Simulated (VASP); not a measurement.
# Mn (Pm-3m) in VASP: notebook

The runs below take Mn through single point, with LDA.

All numbers are computed with VASP 6.6.1; they aren't measurements. Logs are shortened: lines on timing, memory, paths and dates and some standing lists are left out, and cuts for length are marked.

## 1. The cell of the first run

It takes space group Pm-3m (No. 221, cubic). The conventional cell has a = 2.230 Å, b = 2.230 Å, c = 2.230 Å, α = 90.00°, β = 90.00°, γ = 90.00°. Within 2.9 Å of Mn (site symmetry m-3m) lie 6 Mn at 2.23 Å.

## 2. Single point, LDA

The input, INCAR:

```
  PREC = Accurate
  ENCUT = 520
  EDIFF = 1E-6
  ISMEAR = -1
  SIGMA = 0.1
  LREAL = False
  LASPH = True
  NELM = 80
  ALGO = Normal
  ISIF = 2
  LWAVE = False
  LCHARG = True
  GGA = CA
  LELF = True
  LVHAR = True
  NBANDS = 12
```

The input, KPOINTS:

```
Automatic mesh
0
Gamma
  13 13 13
```

The input, POSCAR:

```
Mn
1.0
    2.2297844371      0.0000000000      0.0000000000
    0.0000000000      2.2297844371      0.0000000000
    0.0000000000      0.0000000000      2.2297844371
Mn
1
Direct
    0.0000000000      0.0000000000      0.0000000000
```

Potentials or basis: VASP PAW LDA potentials, release 64 (Mn_pv).

Command:

```console
> cat potpaw_LDA.64/Mn_pv/POTCAR > POTCAR
> mpirun -np 1 vasp_std > vasp.out
```

OUTCAR:

```text
PREC = Accurate
   ENCUT = 520
   EDIFF = 1E-6
   ISMEAR = -1
   LREAL = False
   LASPH = True
   NELM = 80
   ISIF = 2
   GGA = CA

 ion  position               nearest neighbor table
   1  0.000  0.000  0.000-

  LATTYP: Found a simple cubic cell.
 ALAT       =     2.2297844371

  Lattice vectors:

 A1 = (   2.2297844371,   0.0000000000,   0.0000000000)
 A2 = (   0.0000000000,   2.2297844371,   0.0000000000)
 A3 = (   0.0000000000,   0.0000000000,   2.2297844371)

Analysis of symmetry for initial positions (statically):
=====================================================================
 Subroutine PRICEL returns:
 Original cell was already a primitive cell.

 Routine SETGRP: Setting up the symmetry group for a
 simple cubic supercell.

 Subroutine GETGRP returns: Found 48 space group operations
 (whereof 48 operations were pure point group operations)
 out of a pool of 48 trial point group operations.

The static configuration has the point symmetry O_h .

Analysis of symmetry for dynamics (positions and initial velocities):
=====================================================================
 Subroutine PRICEL returns:
 Original cell was already a primitive cell.

 Routine SETGRP: Setting up the symmetry group for a
 simple cubic supercell.

 Subroutine GETGRP returns: Found 48 space group operations
 (whereof 48 operations were pure point group operations)
 out of a pool of 48 trial point group operations.

The dynamic configuration has the point symmetry O_h .

 Subroutine INISYM returns: Found 48 space group operations
 (whereof 48 operations are pure point group operations),
 and found     1 'primitive' translations

----------------------------------------------------------------------------------------

                                     Primitive cell

  volume of cell :      11.0864

  direct lattice vectors                    reciprocal lattice vectors
     2.229784437  0.000000000  0.000000000     0.448473845  0.000000000  0.000000000
     0.000000000  2.229784437  0.000000000     0.000000000  0.448473845  0.000000000
     0.000000000  0.000000000  2.229784437     0.000000000  0.000000000  0.448473845

  length of vectors
     2.229784437  2.229784437  2.229784437     0.448473845  0.448473845  0.448473845

  position of ions in fractional coordinates (direct lattice)
     0.000000000  0.000000000  0.000000000

  ion indices of the primitive-cell ions
   primitive index   ion index
                 1           1

----------------------------------------------------------------------------------------

 KPOINTS: Automatic mesh

Automatic generation of k-mesh.
 Grid dimensions read from file:
 generate k-points for:   13   13   13

 Generating k-lattice:

  Cartesian coordinates                     Fractional coordinates (reciprocal lattice)
     0.034497988  0.000000000  0.000000000     0.076923077  0.000000000  0.000000000
     0.000000000  0.034497988  0.000000000     0.000000000  0.076923077  0.000000000
     0.000000000  0.000000000  0.034497988     0.000000000  0.000000000  0.076923077

  Length of vectors
     0.034497988  0.034497988  0.034497988

  Shift w.r.t. Gamma in fractional coordinates (k-lattice)
     0.000000000  0.000000000  0.000000000

 Subroutine IBZKPT returns following result:
 ===========================================

 Found     84 irreducible k-points:

 Following reciprocal coordinates:
            Coordinates               Weight
  0.000000  0.000000  0.000000      1.000000
  0.076923  0.000000  0.000000      6.000000
  0.153846  0.000000  0.000000      6.000000
  0.230769  0.000000  0.000000      6.000000
  0.307692  0.000000  0.000000      6.000000
  0.384615  0.000000  0.000000      6.000000
[... 16 lines left out ...]
  0.307692  0.307692  0.000000     12.000000
  0.384615  0.307692  0.000000     24.000000
 [... further k-points ...]
   k-points           NKPTS =     84   k-points in BZ     NKDIM =     84   number of bands    NBANDS=     12
   number of dos      NEDOS =    301   number of ions     NIONS =      1
   total plane-waves  NPLWV =   5832
   dimension x,y,z NGX =    18 NGY =   18 NGZ =   18
   dimension x,y,z NGXF=    36 NGYF=   36 NGZF=   36
   ions per type =               1
   NGX,Y,Z   is equivalent  to a cutoff of  13.42, 13.42, 13.42 a.u.
   NGXF,Y,Z  is equivalent  to a cutoff of  26.84, 26.84, 26.84 a.u.
 SYSTEM =  unknown system
   PREC   = accura    normal or accurate (medium, high low for compatibility)
   ISTART =      0    job   : 0-new  1-cont  2-samecut
   ICHARG =      2    charge: 1-file 2-atom 10-const
   ISPIN  =      1    spin polarized calculation?
   LNONCOLLINEAR =      F non collinear calculations
   LSORBIT =      F    spin-orbit coupling
   LASPH  =      T    aspherical Exc in radial PAW
   ENCUT  =  520.0 eV  38.22 Ry    6.18 a.u.   4.15  4.15  4.15*2*pi/ulx,y,z
   NELM   =     80;   NELMIN=  2; NELMDL= -5     # of ELM steps
   EDIFF  = 0.1E-05   stopping-criterion for ELM
   LREAL  =      F    real-space projection
   EDIFFG = 0.1E-04   stopping-criterion for IOM
   NSW    =      0    number of steps for IOM
   IBRION =     -1    ionic relax: 0-MD 1-quasi-New 2-CG
   NFREE  =      0    steps in history (QN), initial steepest desc. (CG)
   ISIF   =      2    stress and relaxation
   ISYM   =      2    0-nonsym 1-usesym 2-fastsym
   POTIM  = 0.5000    time-step for ionic-motion
   TEBEG  =    0.0;   TEEND  =   0.0 temperature during run
   PSTRESS=    0.0 pullay stress
   NELECT =      13.0000    total number of electrons
   NUPDOWN=      -1.0000    fix difference up-down
   EMIN   =  10.00;   EMAX   =-10.00  energy-range for DOS
   EFERMI =   0.00;   METHOD = LEGACY
   ISMEAR =    -1;   SIGMA  =   0.10  broadening in eV -4-tet -1-fermi 0-gaus
   EFERMI_NEDOS =   21; number of points for ismear=-14 and -15
   IALGO  =     38    algorithm
   IMIX   =      4    mixing-type and parameters
     AMIX     =   0.40;   BMIX     =  1.00
     AMIX_MAG =   1.60;   BMIX_MAG =  1.00
  volume/ion in A,a.u.               =      11.09        74.81
  Fermi-wavevector in a.u.,A,eV,Ry     =   1.726340  3.262310 40.548773  2.980251
  Thomas-Fermi vector in A             =   2.801671
   LORBIT       =      0    0 simple, 1 ext, 2 COOP (PROOUT), +10 PAW based schemes
   GGA     = CA    functional components
   LHFCALC =     F    Hartree Fock is set to
   AEXX    =    0.0000 exact exchange contribution
   IVDW    =     0    specifies the selected vdW correction
   LEPSILON=     F    determine dielectric tensor
   LRPA    =     F    only Hartree local field effects (RPA)
 non-spin polarized calculation
  energy-cutoff  :      520.00
  volume of cell :       11.09
 maximum number of plane-waves:       305
 NGX is ok and might be reduce to    18
   NGX =  9   NGY =  9   NGZ =  9

 number of electron      12.9999997 magnetization

 Free energy of the ion-electron system (eV)
  ---------------------------------------------------
  ext. energy  EPLUGINS =         0.00000000
  ---------------------------------------------------
  free energy    TOTEN  =        -9.25594029 eV

  energy without entropy =       -9.20031117  energy(sigma->0) =       -9.22812573

 E-fermi :  10.2139     XC(G=0): -14.0479

 val. band max:       10.1639741657   @ k =   0.3846   0.3846   0.0769
 cond. band min:      10.2162033095   @ k =   0.2308   0.2308   0.1538
 fundamental gap:      0.0522291438
 Fermi energy:        10.2138534508

 k-point     1 :       0.0000    0.0000    0.0000
  band No.  band energies     occupation
      1     -37.0179      2.00000
      2     -37.0179      2.00000
      3     -37.0179      2.00000
      4       1.9708      2.00000
      5       6.2135      2.00000
      6       6.2135      2.00000
      7      12.0554      0.00000
      8      12.0554      0.00000
      9      12.0554      0.00000
     10      31.4708      0.00000
     11      31.4708      0.00000
     12      31.4708      0.00000

 k-point     2 :       0.0769    0.0000    0.0000
  band No.  band energies     occupation
      1     -37.0840      2.00000
      2     -37.0123      2.00000
      3     -37.0123      2.00000
      4       2.1760      2.00000
      5       6.2562      2.00000
      6       6.3604      2.00000
      7      11.9218      0.00000
      8      11.9218      0.00000
      9      12.0658      0.00000
     10      29.6420      0.00000
     11      31.7795      0.00000
     12      31.7795      0.00000

 k-point     3 :       0.1538    0.0000    0.0000
  band No.  band energies     occupation
      1     -37.2653      2.00000
      2     -36.9966      2.00000
      3     -36.9966      2.00000
      4       2.7609      2.00000
      5       6.3762      2.00000
      6       6.7833      2.00000
      7      11.5650      0.00000
      8      11.5650      0.00000
      9      12.0947      0.00000
     10      26.5605      0.00000
     11      32.6636      0.00000
     12      32.6636      0.00000

 k-point     4 :       0.2308    0.0000    0.0000
  band No.  band energies     occupation
      1     -37.5169      2.00000
      2     -36.9744      2.00000
      3     -36.9744      2.00000
      4       3.6396      2.00000
      5       6.5497      2.00000
      6       7.4212      2.00000
      7      11.0909      0.00031
      8      11.0909      0.00031
      9      12.1355      0.00000
     10      23.5504      0.00000
     11      34.0229      0.00000
     12      34.0229      0.00000

 k-point     5 :       0.3077    0.0000    0.0000
  band No.  band energies     occupation
      1     -37.7789      2.00000
      2     -36.9508      2.00000
      3     -36.9508      2.00000
      4       4.6784      2.00000
      5       6.7399      2.00000
      6       8.1551      2.00000
      7      10.6191      0.03415
      8      10.6191      0.03415
      9      12.1792      0.00000
     10      20.9155      0.00000
     11      34.3952      0.00000
     12      35.7442      0.00000
[... 228 lines left out ...]
      1     -37.9245      2.00000
      2     -37.4038      2.00000
      3     -36.8900      2.00000
      4       6.1229      2.00000
      5       7.2297      2.00000
      6       9.0015      1.99999
      7      10.4237      0.21856
      8      11.3723      0.00002
      9      11.8729      0.00000
     10      19.5330      0.00000
     11      27.9645      0.00000
     12      34.5026      0.00000

 k-point    22 :       0.4615    0.2308    0.0000
  band No.  band energies     occupation
      1     -38.0406      2.00000
      2     -37.3896      2.00000
      3     -36.8792      2.00000
      4       6.3948      2.00000
      5       7.2074      2.00000
      6       9.0220      1.99999
      7      10.2339      0.90004
      8      11.4043      0.00001
      9      13.0965      0.00000
     10      17.7826      0.00000
     11      28.9860      0.00000
     12      33.2330      0.00000

 k-point    23 :       0.3077    0.3077    0.0000
  band No.  band energies     occupation
      1     -37.6974      2.00000
      2     -37.6658      2.00000
      3     -36.8864      2.00000
      4       5.7950      2.00000
      5       7.2384      2.00000
      6       9.7949      1.97013
      7      10.7886      0.00636
      8      10.9520      0.00124
      9      11.2975      0.00004
     10      21.4410      0.00000
     11      25.4835      0.00000
     12      34.2589      0.00000

 k-point    24 :       0.3846    0.3077    0.0000
  band No.  band energies     occupation
      1     -37.8876      2.00000
      2     -37.6525      2.00000
      3     -36.8676      2.00000
      4       5.7530      2.00000
      5       7.3435      2.00000
      6      10.3358      0.45623
      7      10.5185      0.09074
      8      10.9520      0.00124
      9      12.6284      0.00000
     10      19.6543      0.00000
     11      25.8828      0.00000
     12      32.2549      0.00000

 [... further k-points ...]

------------------------ aborting loop because EDIFF is reached ----------------------------------------

  FORCE on cell =-STRESS in cart. coord.  units (eV):
  Direction    XX          YY          ZZ          XY          YZ          ZX
  --------------------------------------------------------------------------------------
  -------------------------------------------------------------------------------------
  Total        0.0576688      0.0576688      0.0576688      0.0000000     -0.0000000      0.0000000
  in kB        8.3341835      8.3341835      8.3341835      0.0000000     -0.0000000      0.0000000
  external PRESSURE =       8.3341835 kB  Pullay stress =       0.0000000 kB

 VOLUME and BASIS-vectors are now :
 -----------------------------------------------------------------------------
  energy-cutoff  :      520.00
  volume of cell :       11.09
      direct lattice vectors                 reciprocal lattice vectors
     2.229784437  0.000000000  0.000000000     0.448473845  0.000000000  0.000000000
     0.000000000  2.229784437  0.000000000     0.000000000  0.448473845  0.000000000
     0.000000000  0.000000000  2.229784437     0.000000000  0.000000000  0.448473845

 POSITION                                       TOTAL-FORCE (eV/Angst)
 -----------------------------------------------------------------------------------
      0.00000      0.00000      0.00000         0.000000      0.000000      0.000000
 -----------------------------------------------------------------------------------
    total drift:                                0.000000      0.000000     -0.000000

  FREE ENERGIE OF THE ION-ELECTRON SYSTEM (eV)
  ---------------------------------------------------
  free  energy   TOTEN  =        -9.2559402936 eV

  energy  without entropy=       -9.2003111663  energy(sigma->0) =       -9.22812573
```

It took 5.8 s on 1 thread of AMD EPYC 9R45 (Zen 5), shared host; peak memory 0.09 GiB.

What came out:

* Free energy: -9.2559 eV
* Pressure: 0.8 GPa

Levels at points of the mesh, in eV from the Fermi level:
| k point | band 2 | band 3 | band 4 | band 5 | band 6 | band 7 | band 8 | band 9 | band 10 | band 11 |
| --- | --- | --- | --- | --- | --- | --- | --- | --- | --- | --- |
| (0.00, 0.00, 0.00) | -47.23 | -47.23 | -8.24 | -4.00 | -4.00 | 1.84 | 1.84 | 1.84 | 21.26 | 21.26 |

Caveat: the run has no spin polarisation. Spin polarisation is off, so any magnetic state and its effect on volume and gap are missing.

## 3. Single point, LDA (volume scaled by 0.88)

The input, INCAR:

```
SYSTEM = Mn
PREC = Accurate ; ENCUT = 520
EDIFF = 1E-7 ; ISMEAR = -1
SIGMA = 0.1 ; LREAL = .False.
LASPH = .True. ; NELM = 100
ALGO = Normal ; ISIF = 2
LWAVE = .False. ; LCHARG = .False.
GGA = CA ; NBANDS = 12
```

The input, KPOINTS:

```
Automatic mesh
0
Gamma
  16 16 16
  0 0 0
```

The input, POSCAR:

```
Mn
1.0
    2.1367666857      0.0000000000      0.0000000000
    0.0000000000      2.1367666857      0.0000000000
    0.0000000000      0.0000000000      2.1367666857
Mn
1
Direct
    0.0000000000      0.0000000000      0.0000000000
```

Potentials or basis: VASP PAW LDA potentials, release 64 (Mn_pv).

Command:

```console
> cat potpaw_LDA.64/Mn_pv/POTCAR > POTCAR
> mpirun -np 1 vasp_std > vasp.out
```

Wall time 7.5 s (1 thread of AMD EPYC 9R45 (Zen 5), shared host); peak memory 0.09 GiB.

Results (log left out):

| Property | Result |
| --- | --- |
| Free energy | -9.0866 eV |
| Pressure | 44.4 GPa |

Levels at points of the mesh, in eV from the Fermi level:
```tsv
k point	band 2	band 3	band 4	band 5	band 6	band 7	band 8	band 9	band 10	band 11
(0.00, 0.00, 0.00)	-47.18	-47.18	-8.85	-4.76	-4.76	2.19	2.19	2.19	22.99	22.99
(0.50, 0.00, 0.00)	-47.03	-47.03	-4.12	-3.81	-1.06	-0.28	-0.28	2.41	8.60	23.98
(0.50, 0.50, 0.00)	-48.54	-46.90	-6.53	-2.74	0.26	0.26	3.87	7.31	7.31	14.68
(0.50, 0.50, 0.50)	-48.31	-48.31	-4.54	-4.54	-4.54	4.00	4.00	12.25	17.11	17.11
```

Caveat: the run has no spin polarisation. Spin polarisation is off, so any magnetic state and its effect on volume and gap are missing.

(Part 1 of 2 ends here.)
